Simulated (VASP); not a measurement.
# Ti4S in VASP: relaxation of the atoms with PBE

Aim: the relaxation of the atoms of Ti4S with PBE.

Everything below comes from runs of VASP 6.6.1. Logs are shortened: lines on timing, memory, paths and dates and some standing lists are left out, and cuts for length are marked.

### 1 The cell of the first run

The cell holds a slab with vacuum, 5 atoms: a = 2.908 Å, b = 4.112 Å, c = 19.654 Å, α = 90.00°, β = 90.00°, γ = 90.00°.

### 2 Relaxation of the atoms, PBE

INCAR

```
ALGO = Fast ; DIPOL = 0.5 0.5 0.348
EDIFF = 1E-6 ; EDIFFG = -0.025
ENCUT = 520 ; GGA = PE
IBRION = 2 ; IDIPOL = 3
ISIF = 2 ; ISMEAR = 0
KPAR = 4 ; LASPH = True
LCHARG = False ; LDIPOL = True
LREAL = False ; LWAVE = False
NELM = 80 ; NSW = 36
PREC = Accurate ; SIGMA = 0.1
```

KPOINTS

```
k-points
0
Gamma
  9 7 1
```

POSCAR

```
Ti4S
1.0
    2.9075446931      0.0000000000      0.0000000000
    0.0000000000      4.1118891382      0.0000000000
    0.0000000000      0.0000000000     19.6535692527
Ti S
4 1
Selective dynamics
Direct
    0.5000000000      0.5000000000      0.2035253723  F F F
    0.0000000000      0.0000000000      0.2774952618  F F F
    0.5000000000      0.5000000000      0.3439484692  F F F
    0.0000000000      0.0000000000      0.4148645545  F F F
    0.3333333333      0.3000000000      0.4983099572  F F T
```

Potentials or basis: VASP PAW PBE potentials, release 64 (Ti_sv, S).

Started as:

```
cat potpaw_PBE.64/Ti_sv/POTCAR potpaw_PBE.64/S/POTCAR > POTCAR
mpirun -np 4 vasp_std > vasp.out
```

OUTCAR:

```text
EDIFF = 1E-6
   EDIFFG = -0.025
   ENCUT = 520
   GGA = PE
   IBRION = 2
   ISIF = 2
   ISMEAR = 0
   LASPH = True
   LREAL = False
   NELM = 80
   NSW = 36
   PREC = Accurate

 ion  position               nearest neighbor table
   1  0.500  0.500  0.204-   3 2.76   2 2.91   2 2.91   2 2.91   2 2.91
   2  0.000  0.000  0.277-   4 2.70   3 2.84   3 2.84   3 2.84   3 2.84   1 2.91   1 2.91   1 2.91
                             1 2.91
   3  0.500  0.500  0.344-   1 2.76   2 2.84   2 2.84   2 2.84   2 2.84   4 2.88   4 2.88   4 2.88
                             4 2.88
   4  0.000  0.000  0.415-   5 2.27   2 2.70   5 2.82   3 2.88   3 2.88   3 2.88   3 2.88
   5  0.333  0.300  0.498-   4 2.27   4 2.82

  LATTYP: Found a simple orthorhombic cell.
 ALAT       =     2.9075446931
 B/A-ratio  =     1.4142135624
 C/A-ratio  =     6.7595071881

  Lattice vectors:

 A1 = (   2.9075446931,   0.0000000000,   0.0000000000)
 A2 = (   0.0000000000,   4.1118891382,   0.0000000000)
 A3 = (   0.0000000000,   0.0000000000,  19.6535692527)

Analysis of symmetry for initial positions (statically):
=====================================================================
 Subroutine PRICEL returns:
 Original cell was already a primitive cell.

 Routine SETGRP: Setting up the symmetry group for a
 simple orthorhombic supercell.

 Subroutine GETGRP returns: Found  1 space group operations
 (whereof  1 operations were pure point group operations)
 out of a pool of  8 trial point group operations.

The static configuration has the point symmetry C_1 .

Analysis of symmetry for dynamics (positions and initial velocities):
=====================================================================
 Subroutine PRICEL returns:
 Original cell was already a primitive cell.

 Routine SETGRP: Setting up the symmetry group for a
 simple orthorhombic supercell.

 Subroutine GETGRP returns: Found  1 space group operations
 (whereof  1 operations were pure point group operations)
 out of a pool of  8 trial point group operations.

The dynamic configuration has the point symmetry C_1 .

Analysis of constrained symmetry for selective dynamics:
=====================================================================
 Subroutine PRICEL returns:
 Original cell was already a primitive cell.

 Routine SETGRP: Setting up the symmetry group for a
 simple orthorhombic supercell.

 Subroutine GETGRP returns: Found  1 space group operations
 (whereof  1 operations were pure point group operations)
 out of a pool of  8 trial point group operations.

The constrained configuration has the point symmetry C_1 .

 Subroutine INISYM returns: Found  1 space group operations
 (whereof  1 operations are pure point group operations),
 and found     1 'primitive' translations

----------------------------------------------------------------------------------------

                                     Primitive cell

  volume of cell :     234.9683

  direct lattice vectors                    reciprocal lattice vectors
     2.907544693  0.000000000  0.000000000     0.343932804  0.000000000  0.000000000
     0.000000000  4.111889138  0.000000000     0.000000000  0.243197218  0.000000000
     0.000000000  0.000000000 19.653569253     0.000000000  0.000000000  0.050881343

  length of vectors
     2.907544693  4.111889138 19.653569253     0.343932804  0.243197218  0.050881343

  position of ions in fractional coordinates (direct lattice)
     0.500000000  0.500000000  0.203525372
     0.000000000  0.000000000  0.277495262
     0.500000000  0.500000000  0.343948469
     0.000000000  0.000000000  0.414864554
     0.333333333  0.300000000  0.498309957

  ion indices of the primitive-cell ions
   primitive index   ion index
                 1           1
                 2           2
                 3           3
                 4           4
                 5           5

[... 50 lines left out ...]
  0.444444 -0.285714  0.000000      2.000000
  0.000000  0.428571  0.000000      2.000000
 [... further k-points ...]
   k-points           NKPTS =     32   k-points in BZ     NKDIM =     32   number of bands    NBANDS=     32
   number of dos      NEDOS =    301   number of ions     NIONS =      5
   total plane-waves  NPLWV = 115200
   dimension x,y,z NGX =    24 NGY =   32 NGZ =  150
   dimension x,y,z NGXF=    48 NGYF=   64 NGZF=  300
   ions per type =               4   1
   NGX,Y,Z   is equivalent  to a cutoff of  13.72, 12.94, 12.69 a.u.
   NGXF,Y,Z  is equivalent  to a cutoff of  27.45, 25.88, 25.38 a.u.
 SYSTEM =  unknown system
   PREC   = accura    normal or accurate (medium, high low for compatibility)
   ISTART =      0    job   : 0-new  1-cont  2-samecut
   ICHARG =      2    charge: 1-file 2-atom 10-const
   ISPIN  =      1    spin polarized calculation?
   LNONCOLLINEAR =      F non collinear calculations
   LSORBIT =      F    spin-orbit coupling
   LASPH  =      T    aspherical Exc in radial PAW
   ENCUT  =  520.0 eV  38.22 Ry    6.18 a.u.   5.41  7.65 36.54*2*pi/ulx,y,z
   NELM   =     80;   NELMIN=  2; NELMDL= -5     # of ELM steps
   EDIFF  = 0.1E-05   stopping-criterion for ELM
   LREAL  =      F    real-space projection
   EDIFFG = -.3E-01   stopping-criterion for IOM
   NSW    =     36    number of steps for IOM
   IBRION =      2    ionic relax: 0-MD 1-quasi-New 2-CG
   NFREE  =      1    steps in history (QN), initial steepest desc. (CG)
   ISIF   =      2    stress and relaxation
   ISYM   =      2    0-nonsym 1-usesym 2-fastsym
   POTIM  = 0.5000    time-step for ionic-motion
   TEBEG  =    0.0;   TEEND  =   0.0 temperature during run
   PSTRESS=    0.0 pullay stress
   NELECT =      54.0000    total number of electrons
   NUPDOWN=      -1.0000    fix difference up-down
   EMIN   =  10.00;   EMAX   =-10.00  energy-range for DOS
   EFERMI =   0.00;   METHOD = LEGACY
   ISMEAR =     0;   SIGMA  =   0.10  broadening in eV -4-tet -1-fermi 0-gaus
   EFERMI_NEDOS =   21; number of points for ismear=-14 and -15
   IALGO  =     68    algorithm
   IMIX   =      4    mixing-type and parameters
     AMIX     =   0.40;   BMIX     =  1.00
     AMIX_MAG =   1.60;   BMIX_MAG =  1.00
  volume/ion in A,a.u.               =      46.99       317.13
  Fermi-wavevector in a.u.,A,eV,Ry     =   1.002774  1.894968 13.681412  1.005555
  Thomas-Fermi vector in A             =   2.135283
   LORBIT       =      0    0 simple, 1 ext, 2 COOP (PROOUT), +10 PAW based schemes
   GGA     = PE    functional components
   LHFCALC =     F    Hartree Fock is set to
   AEXX    =    0.0000 exact exchange contribution
   IVDW    =     0    specifies the selected vdW correction
   LEPSILON=     F    determine dielectric tensor
   LRPA    =     F    only Hartree local field effects (RPA)
 conjugate gradient relaxation of ions
 non-spin polarized calculation
 RMM-DIIS sequential band-by-band and
 Gauss-broadening in eV      SIGMA  =   0.10
  energy-cutoff  :      520.00
  volume of cell :      234.97
 maximum number of plane-waves:      6369
 NGX is ok and might be reduce to    24

 dipolmoment           0.000000      0.000000     -0.152228 electrons x Angstroem

--------------------------------------- Ionic step        1  -------------------------------------------

 number of electron      54.0000012 magnetization

 Free energy of the ion-electron system (eV)
  ---------------------------------------------------
  ext. energy  EPLUGINS =         0.00000000
  ---------------------------------------------------
  free energy    TOTEN  =       -34.26168930 eV

  energy without entropy =      -34.22742221  energy(sigma->0) =      -34.24455575

------------------------ aborting loop EDIFF was not reached (unconverged)  ----------------------------

  FORCE on cell =-STRESS in cart. coord.  units (eV):
  Direction    XX          YY          ZZ          XY          YZ          ZX
  --------------------------------------------------------------------------------------
  -------------------------------------------------------------------------------------
  Total        1.0511373     -2.9485018     -2.2350497      0.6027340      0.7298413      1.5439561
  in kB        7.1673862    -20.1049387    -15.2401255      4.1098605      4.9765666     10.5277681
  external PRESSURE =      -9.3925593 kB  Pullay stress =       0.0000000 kB
[... 26 lines left out ...]
--------------------------------------- Ionic step        2  -------------------------------------------

 number of electron      54.0000013 magnetization

------------------------ aborting loop because EDIFF is reached ----------------------------------------

  FORCE on cell =-STRESS in cart. coord.  units (eV):
  Direction    XX          YY          ZZ          XY          YZ          ZX
  --------------------------------------------------------------------------------------
  -------------------------------------------------------------------------------------
  Total        1.6569003     -2.7087352     -1.1647143      0.8103476      1.1383612      1.8183237
  in kB       11.2978998    -18.4700428     -7.9418333      5.5255142      7.7621391     12.3985975
  external PRESSURE =      -5.0379921 kB  Pullay stress =       0.0000000 kB
[... 26 lines left out ...]
--------------------------------------- Ionic step        3  -------------------------------------------

 number of electron      54.0000014 magnetization

 dipolmoment           0.000000      0.000000      0.121988 electrons x Angstroem

 Free energy of the ion-electron system (eV)
  ---------------------------------------------------
  ext. energy  EPLUGINS =         0.00000000
  ---------------------------------------------------
  free energy    TOTEN  =       -34.36492763 eV

  energy without entropy =      -34.32958370  energy(sigma->0) =      -34.34725567

 E-fermi :   0.3248     XC(G=0):  -5.0785

 val. band max:        0.3217739573   @ k =   0.2222   0.1429   0.0000
 cond. band min:       0.3331594283   @ k =   0.3333  -0.1429   0.0000
 fundamental gap:      0.0113854710
 Fermi energy:         0.3247764815

 k-point     1 :       0.0000    0.0000    0.0000
  band No.  band energies     occupation
      1     -56.6787      2.00000
      2     -56.5946      2.00000
      3     -56.3351      2.00000
      4     -56.2311      2.00000
      5     -33.1028      2.00000
      6     -33.0438      2.00000
[... 829 lines left out ...]
     31       1.2204      0.00000
     32       1.2598      0.00000

 [... further k-points ...]

------------------------ aborting loop because EDIFF is reached ----------------------------------------

 vacuum level on the upper side and lower side of the slab       (xc-potential included)         0.718        -1.090

  FORCE on cell =-STRESS in cart. coord.  units (eV):
  Direction    XX          YY          ZZ          XY          YZ          ZX
  --------------------------------------------------------------------------------------
  -------------------------------------------------------------------------------------
  Total        2.7535855     -1.8514770      0.1950787      1.3734988      2.1287775      2.4485688
  in kB       18.7758633    -12.6246594      1.3301825      9.3654712     14.5154873     16.6960475
  external PRESSURE =       2.4937955 kB  Pullay stress =       0.0000000 kB
[... 20 lines left out ...]
  FREE ENERGIE OF THE ION-ELECTRON SYSTEM (eV)
  ---------------------------------------------------
  free  energy   TOTEN  =       -34.3649276310 eV

  energy  without entropy=      -34.3295837019  energy(sigma->0) =      -34.34725567

 reached required accuracy - stopping structural energy minimisation

 vacuum level on the upper side and lower side of the slab         5.295         3.436
```

It took 15 min on 4 MPI ranks of Oxide Virtual Turin-like, shared host; peak memory 0.46 GiB.

Results:

- Free energy: -34.3649 eV
- Energy gained by relaxing: 20.6 meV/atom
- Ionic steps: 3
- Band gap on the k mesh: zero (bands 27 and 28 overlap by 0.62 eV)

Step by step:
| step | energy change (eV) | largest force on free atoms (eV/Å) | pressure (GPa) |
| --- | --- | --- | --- |
| 1 | 0.0000 | 1.1509 | -0.94 |
| 2 | -0.0553 | 0.8293 | -0.50 |
| 3 | -0.1032 | 0.0219 | 0.25 |

Final structure:
```xyz
5
Lattice="2.9075 0.0000 0.0000 0.0000 4.1119 0.0000 0.0000 0.0000 19.6536" Properties=species:S:1:pos:R:3 pbc="T T T"
Ti    1.4538    2.0559    4.0000
Ti    0.0000    0.0000    5.4538
Ti    1.4538    2.0559    6.7598
Ti    0.0000    0.0000    8.1536
S     0.9692    1.2336    9.6304
```
